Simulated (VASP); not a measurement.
# BaPdO2 (I-42d) in VASP: single point with PBEsol

Aim: the single point of BaPdO2 with PBEsol.

All numbers are computed with VASP 6.6.1; they aren't measurements. Logs are shortened: lines on timing, memory, paths and dates and some standing lists are left out, and cuts for length are marked.

### Step 1. The cell of the first run

Symmetry: I-42d, No. 122, tetragonal system. The conventional cell has a = 4.753 Å, b = 4.753 Å, c = 12.298 Å, α = 90.00°, β = 90.00°, γ = 90.00°. Within 3.4 Å of Ba (site symmetry -4) lie 4 O at 2.57 Å and 4 Pd at 3.36 Å. Within 2.7 Å of Pd (site symmetry -4) lie 4 O at 2.06 Å. Within 2.8 Å of O (site symmetry 2) lie 2 Pd at 2.06 Å and 2 Ba at 2.57 Å and 2 O at 2.76 Å.

### Step 2. Single point, PBEsol

INCAR

```
SYSTEM = BaPdO2
ALGO     = Normal         ! electronic algorithm
EDIFF    = 1E-6           ! SCF threshold, eV
ENCUT    = 600            ! plane-wave cutoff, eV
GGA      = PS             ! functional
GGA_COMPAT= .FALSE.      
ISIF     = 2              ! what is computed and relaxed
ISMEAR   = -1             ! smearing method
LASPH    = .TRUE.         ! aspherical terms in the spheres
LCHARG   = .FALSE.        ! write CHGCAR
LREAL    = .FALSE.        ! projectors in reciprocal space
LWAVE    = .FALSE.        ! write WAVECAR
NBANDS   = 42             ! bands
NELM     = 120            ! most SCF steps
PREC     = Accurate       ! precision mode
SIGMA    = 0.03           ! smearing width, eV
```

KPOINTS

```
k-points
0
G
  6 6 6
  0 0 0
```

POSCAR

```
BaPdO2
1.0
   -2.3766420367      2.3766420367      6.1487500928
    2.3766420367     -2.3766420367      6.1487500928
    2.3766420367      2.3766420367     -6.1487500928
Ba Pd O
2 2 4
Direct
    0.5000000000      0.5000000000      0.0000000000
    0.2500000000      0.7500000000      0.5000000000
    0.7500000000      0.2500000000      0.5000000000
    0.0000000000      0.0000000000      0.0000000000
    0.8750000000      0.9780657246      0.6030657246
    0.0219342754      0.6250000000      0.8969342754
    0.3750000000      0.2719342754      0.3969342754
    0.7280657246      0.1250000000      0.1030657246
```

Potentials or basis: VASP PAW PBE potentials, release 64 (Ba_sv, Pd, O).

The run is started by

```
> cat potpaw_PBE.64/Ba_sv/POTCAR potpaw_PBE.64/Pd/POTCAR potpaw_PBE.64/O/POTCAR > POTCAR
> mpirun -np 1 vasp_std > vasp.out
```

OUTCAR:

```text
SYSTEM = BaPdO2
   EDIFF = 1E-6
   ENCUT = 600
   GGA = PS
   ISIF = 2
   ISMEAR = -1
   LASPH = .TRUE.
   LREAL = .FALSE.
   NELM = 120
   PREC = Accurate

 ion  position               nearest neighbor table
   1  0.500  0.500  0.000-   5 2.57   8 2.57   7 2.57   6 2.57   4 3.36   4 3.36   4 3.36   4 3.36
                             2 3.89   3 3.89   2 3.89   3 3.89   2 3.89   2 3.89   3 3.89   3 3.89
   2  0.250  0.750  0.500-   8 2.57   5 2.57   6 2.57   7 2.57   3 3.36   3 3.36   3 3.36   3 3.36
                             1 3.89   4 3.89   1 3.89   4 3.89   4 3.89   4 3.89   1 3.89   1 3.89
   3  0.750  0.250  0.500-   8 2.06   6 2.06   7 2.06   5 2.06   2 3.36   2 3.36   2 3.36   2 3.36
                             1 3.89   1 3.89   1 3.89   1 3.89
   4  0.000  0.000  0.000-   5 2.06   6 2.06   7 2.06   8 2.06   1 3.36   1 3.36   1 3.36   1 3.36
                             2 3.89   2 3.89   2 3.89   2 3.89
   5  0.875  0.978  0.603-   4 2.06   3 2.06   2 2.57   1 2.57
   6  0.022  0.625  0.897-   3 2.06   4 2.06   2 2.57   1 2.57
   7  0.375  0.272  0.397-   3 2.06   4 2.06   1 2.57   2 2.57
   8  0.728  0.125  0.103-   3 2.06   4 2.06   1 2.57   2 2.57

  LATTYP: Found a body centered tetragonal cell.
 ALAT       =     4.7532840734
 C/A-ratio  =     2.5871586877

  Lattice vectors:

 A1 = (  -2.3766420367,   2.3766420367,   6.1487500928)
 A2 = (   2.3766420367,  -2.3766420367,   6.1487500928)
 A3 = (   2.3766420367,   2.3766420367,  -6.1487500928)

Analysis of symmetry for initial positions (statically):
=====================================================================
 Subroutine PRICEL returns:
 Original cell was already a primitive cell.

 Routine SETGRP: Setting up the symmetry group for a
 body centered tetragonal supercell.

 Subroutine GETGRP returns: Found  8 space group operations
 (whereof  4 operations were pure point group operations)
 out of a pool of 16 trial point group operations.

The static configuration has the point symmetry S_4 .
 The point group associated with its full space group is D_2d.

Analysis of symmetry for dynamics (positions and initial velocities):
=====================================================================
 Subroutine PRICEL returns:
 Original cell was already a primitive cell.

 Routine SETGRP: Setting up the symmetry group for a
 body centered tetragonal supercell.

 Subroutine GETGRP returns: Found  8 space group operations
 (whereof  4 operations were pure point group operations)
 out of a pool of 16 trial point group operations.

The dynamic configuration has the point symmetry S_4 .
 The point group associated with its full space group is D_2d.

 Subroutine INISYM returns: Found  8 space group operations
 (whereof  4 operations are pure point group operations),
 and found     1 'primitive' translations

----------------------------------------------------------------------------------------

                                     Primitive cell

  volume of cell :     138.9231

  direct lattice vectors                    reciprocal lattice vectors
    -2.376642037  2.376642037  6.148750093     0.000000000  0.210380862  0.081317340
     2.376642037 -2.376642037  6.148750093     0.210380862  0.000000000  0.081317340
     2.376642037  2.376642037 -6.148750093     0.210380862  0.210380862  0.000000000

  length of vectors
     7.007423381  7.007423381  7.007423381     0.225549588  0.225549588  0.297523468

  position of ions in fractional coordinates (direct lattice)
     0.500000000  0.500000000  0.000000000
     0.250000000  0.750000000  0.500000000
     0.750000000  0.250000000  0.500000000
     0.000000000  0.000000000  0.000000000
     0.875000000  0.978065725  0.603065725
     0.021934275  0.625000000  0.896934275
     0.375000000  0.271934275  0.396934275
     0.728065725  0.125000000  0.103065725

  ion indices of the primitive-cell ions
   primitive index   ion index
                 1           1
                 2           2
                 3           3
                 4           4
                 5           5
                 6           6
                 7           7
                 8           8

----------------------------------------------------------------------------------------

 KPOINTS: k-points

Automatic generation of k-mesh.
 Grid dimensions read from file:
 generate k-points for:    6    6    6

 Generating k-lattice:

  Cartesian coordinates                     Fractional coordinates (reciprocal lattice)
     0.000000000  0.035063477  0.013552890     0.166666667  0.000000000  0.000000000
     0.035063477  0.000000000  0.013552890     0.000000000  0.166666667  0.000000000
     0.035063477  0.035063477  0.000000000     0.000000000  0.000000000  0.166666667

  Length of vectors
     0.037591598  0.037591598  0.049587245

  Shift w.r.t. Gamma in fractional coordinates (k-lattice)
     0.000000000  0.000000000  0.000000000

 Subroutine IBZKPT returns following result:
 ===========================================

 Found     30 irreducible k-points:

 Following reciprocal coordinates:
            Coordinates               Weight
  0.000000  0.000000  0.000000      1.000000
  0.166667  0.000000  0.000000      8.000000
  0.333333  0.000000 -0.000000      8.000000
  0.500000  0.000000 -0.000000      4.000000
  0.166667  0.166667  0.000000      8.000000
  0.333333  0.166667 -0.000000     16.000000
[... 16 lines left out ...]
 -0.333333 -0.333333  0.166667      8.000000
 -0.166667 -0.333333  0.166667      8.000000
 [... further k-points ...]
   k-points           NKPTS =     30   k-points in BZ     NKDIM =     30   number of bands    NBANDS=     42
   number of dos      NEDOS =    301   number of ions     NIONS =      8
   total plane-waves  NPLWV = 175616
   dimension x,y,z NGX =    56 NGY =   56 NGZ =   56
   dimension x,y,z NGXF=   112 NGYF=  112 NGZF=  112
   ions per type =               2   2   4
   NGX,Y,Z   is equivalent  to a cutoff of  13.29, 13.29, 13.29 a.u.
   NGXF,Y,Z  is equivalent  to a cutoff of  26.57, 26.57, 26.57 a.u.
 SYSTEM =  BaPdO2
   PREC   = accura    normal or accurate (medium, high low for compatibility)
   ISTART =      0    job   : 0-new  1-cont  2-samecut
   ICHARG =      2    charge: 1-file 2-atom 10-const
   ISPIN  =      1    spin polarized calculation?
   LNONCOLLINEAR =      F non collinear calculations
   LSORBIT =      F    spin-orbit coupling
   LASPH  =      T    aspherical Exc in radial PAW
   ENCUT  =  600.0 eV  44.10 Ry    6.64 a.u.  14.00 14.00 14.00*2*pi/ulx,y,z
   NELM   =    120;   NELMIN=  2; NELMDL= -5     # of ELM steps
   EDIFF  = 0.1E-05   stopping-criterion for ELM
   LREAL  =      F    real-space projection
   EDIFFG = 0.1E-04   stopping-criterion for IOM
   NSW    =      0    number of steps for IOM
   IBRION =     -1    ionic relax: 0-MD 1-quasi-New 2-CG
   NFREE  =      0    steps in history (QN), initial steepest desc. (CG)
   ISIF   =      2    stress and relaxation
   ISYM   =      2    0-nonsym 1-usesym 2-fastsym
   POTIM  = 0.5000    time-step for ionic-motion
   TEBEG  =    0.0;   TEEND  =   0.0 temperature during run
   PSTRESS=    0.0 pullay stress
   NELECT =      64.0000    total number of electrons
   NUPDOWN=      -1.0000    fix difference up-down
   EMIN   =  10.00;   EMAX   =-10.00  energy-range for DOS
   EFERMI =   0.00;   METHOD = LEGACY
   ISMEAR =    -1;   SIGMA  =   0.03  broadening in eV -4-tet -1-fermi 0-gaus
   EFERMI_NEDOS =   21; number of points for ismear=-14 and -15
   IALGO  =     38    algorithm
   IMIX   =      4    mixing-type and parameters
     AMIX     =   0.40;   BMIX     =  1.00
     AMIX_MAG =   1.60;   BMIX_MAG =  1.00
  volume/ion in A,a.u.               =      17.37       117.19
  Fermi-wavevector in a.u.,A,eV,Ry     =   1.264377  2.389327 21.750954  1.598650
  Thomas-Fermi vector in A             =   2.397686
   LORBIT       =      0    0 simple, 1 ext, 2 COOP (PROOUT), +10 PAW based schemes
   GGA     = PS    functional components
   LHFCALC =     F    Hartree Fock is set to
   AEXX    =    0.0000 exact exchange contribution
   IVDW    =     0    specifies the selected vdW correction
   LEPSILON=     F    determine dielectric tensor
   LRPA    =     F    only Hartree local field effects (RPA)
 non-spin polarized calculation
  energy-cutoff  :      600.00
  volume of cell :      138.92
 maximum number of plane-waves:      4682
   NGX = 27   NGY = 27   NGZ = 27

 number of electron      64.0000007 magnetization

 Free energy of the ion-electron system (eV)
  ---------------------------------------------------
  ext. energy  EPLUGINS =         0.00000000
  ---------------------------------------------------
  free energy    TOTEN  =       -46.74290117 eV

  energy without entropy =      -46.74081726  energy(sigma->0) =      -46.74185921

 E-fermi :   4.0098     XC(G=0): -10.4868

 val. band max:        3.9199593351   @ k =  -0.3333   0.3333   0.0000
 cond. band min:       4.0512801511   @ k =  -0.3333   0.3333   0.3333
 fundamental gap:      0.1313208160
 Fermi energy:         4.0097562922

 k-point     1 :       0.0000    0.0000    0.0000
  band No.  band energies     occupation
      1     -22.7535      2.00000
      2     -22.5408      2.00000
      3     -14.0194      2.00000
      4     -13.9019      2.00000
      5     -13.6419      2.00000
      6     -13.6419      2.00000
[... 34 lines left out ...]
     41       9.3359      0.00000
     42       9.9802      0.00000

 k-point     2 :       0.1667    0.0000    0.0000
  band No.  band energies     occupation
      1     -22.7396      2.00000
      2     -22.5490      2.00000
      3     -14.0157      2.00000
      4     -13.9659      2.00000
      5     -13.6645      2.00000
      6     -13.5688      2.00000
[... 34 lines left out ...]
     41       9.3806      0.00000
     42       9.5587      0.00000

 k-point     3 :       0.3333    0.0000   -0.0000
  band No.  band energies     occupation
      1     -22.7070      2.00000
      2     -22.5701      2.00000
      3     -14.1257      2.00000
      4     -13.9133      2.00000
      5     -13.7188      2.00000
      6     -13.4756      2.00000
[... 34 lines left out ...]
     41       9.0962      0.00000
     42       9.7816      0.00000

 k-point     4 :       0.5000    0.0000   -0.0000
  band No.  band energies     occupation
      1     -22.6861      2.00000
      2     -22.5853      2.00000
      3     -14.1774      2.00000
      4     -13.8643      2.00000
      5     -13.7608      2.00000
      6     -13.4393      2.00000
[... 844 lines left out ...]
     41       8.9447      0.00000
     42       9.7834      0.00000

 k-point    23 :      -0.3333   -0.3333    0.1667
  band No.  band energies     occupation
      1     -22.6879      2.00000
      2     -22.5969      2.00000
      3     -14.0232      2.00000
      4     -13.9977      2.00000
      5     -13.6314      2.00000
      6     -13.5704      2.00000
[... 34 lines left out ...]
     41       9.2743      0.00000
     42       9.5937      0.00000

 k-point    24 :      -0.1667   -0.3333    0.1667
  band No.  band energies     occupation
      1     -22.7148      2.00000
      2     -22.5751      2.00000
      3     -14.0270      2.00000
      4     -13.9540      2.00000
      5     -13.6629      2.00000
      6     -13.5702      2.00000
[... 34 lines left out ...]
     41       9.4220      0.00000
     42       9.6810      0.00000

 [... further k-points ...]
[... 5 lines left out ...]
  --------------------------------------------------------------------------------------
  -------------------------------------------------------------------------------------
  Total        1.1131798      1.1131798      1.2458992      0.0000000      0.0000000      0.0000000
  in kB       12.8381229     12.8381229     14.3687536      0.0000000      0.0000000      0.0000000
  external PRESSURE =      13.3483331 kB  Pullay stress =       0.0000000 kB

 VOLUME and BASIS-vectors are now :
 -----------------------------------------------------------------------------
  energy-cutoff  :      600.00
  volume of cell :      138.92
      direct lattice vectors                 reciprocal lattice vectors
    -2.376642037  2.376642037  6.148750093     0.000000000  0.210380862  0.081317340
     2.376642037 -2.376642037  6.148750093     0.210380862  0.000000000  0.081317340
     2.376642037  2.376642037 -6.148750093     0.210380862  0.210380862  0.000000000

 POSITION                                       TOTAL-FORCE (eV/Angst)
 -----------------------------------------------------------------------------------
      0.00000      0.00000      6.14875         0.000000      0.000000     -0.000000
      2.37664      0.00000      3.07438         0.000000      0.000000     -0.000000
      0.00000      2.37664      3.07438        -0.000000     -0.000000     -0.000000
      0.00000      0.00000      0.00000        -0.000000      0.000000      0.000000
      1.67822      1.18832      7.68594         0.161070     -0.000000     -0.000000
      3.56496      0.69842     -1.53719         0.000000     -0.161070     -0.000000
      0.69842      1.18832      1.53719        -0.161070      0.000000     -0.000000
     -1.18832      1.67822      4.61156        -0.000000      0.161070     -0.000000
 -----------------------------------------------------------------------------------
    total drift:                               -0.000001     -0.000001     -0.000001

  FREE ENERGIE OF THE ION-ELECTRON SYSTEM (eV)
  ---------------------------------------------------
  free  energy   TOTEN  =       -46.7429011652 eV

  energy  without entropy=      -46.7408172603  energy(sigma->0) =      -46.74185921
```

Run time: 6.7 min. Hardware: 1 thread of Intel Xeon 8481C, shared host; peak memory 0.51 GiB.

What came out:

* Free energy: -46.7429 eV
* Pressure: 1.3 GPa
* Largest force: 0.161 eV/Å
* Band gap on the k mesh: 0.13 eV (least direct gap 0.29 eV)

Forces in eV/Å, atoms in the order of the input:
```
Ba   0.000  0.000  0.000
Ba   0.000  0.000  0.000
Pd   0.000  0.000  0.000
Pd   0.000  0.000  0.000
O    0.161  0.000  0.000
O    0.000 -0.161  0.000
O   -0.161  0.000  0.000
O    0.000  0.161  0.000
```

Stress tensor (GPa, compression positive):
```
1.28 0.00 0.00
0.00 1.28 0.00
0.00 0.00 1.44
```

Caveat: the PAW data sets were made with another functional, which shifts forces and pressure a little; spin-orbit coupling is left out, which moves the levels of the heavy elements. A k mesh can miss the band edges.
